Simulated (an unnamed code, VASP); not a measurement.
# YAl3N4: VASP beside the unnamed code

```
CELL_PARAMETERS angstrom
-3.29347 0.00000 0.00000
0.00000 5.76567 0.02775
1.64674 -2.90815 -5.25947
ATOMIC_POSITIONS crystal
Y 0.00374 0.32945 0.00747
Al 0.50237 0.84023 0.00475
Al 0.75501 0.41756 0.51002
Al 0.24036 0.91606 0.48072
N 0.79212 0.12109 0.58424
N 0.30817 0.64738 0.61634
N 0.57693 0.21009 0.15386
N 0.05730 0.75415 0.11460
```

Alike in both runs: functional PBE; k mesh 8 × 6 × 8; occupations gaussian, width 0.02 eV; no spin polarisation.

The unnamed code relaxed the structure, and its values are those at the end. VASP's run is a single point on that final structure, the one shown.

|  | VASP | unnamed code |
| --- | --- | --- |
| version | VASP 6.6.1 | unnamed code |
| potentials or method | VASP PAW PBE potentials, release 64 (Y_sv, Al, N) | scalar-relativistic, plane waves, PAW |
| plane-wave cutoff (eV) | 600 | 420 |
| valence electrons in the cell | 40 | 40 |

```csv
,VASP,unnamed code,unnamed code less VASP
gap on the k mesh at the Fermi level (eV),2.40,2.40,+0.001
least direct gap on the mesh (eV),2.93,2.93,0.000
pressure (GPa),-0.3,0.0,+0.29
rms of the force components (eV/Å),0.004,0.000,-0.0041
```

The functional is the same, so the differences come from potentials, cutoffs and numerics.

Time and hardware:

- unnamed code: 25 s of wall time on 8 threads of an Arm Neoverse V2, started by `dft run input.yaml --threads 8 --pin off --max-ram 22528MiB --backend cpu --events-out ev --progress --plain --runs-dir out`.

Each time is that of a single run on a shared host, so it is rough. The unnamed code's time covers its whole relaxation, of 6 steps. The unnamed code was a development build. These times show the scale of the cost.
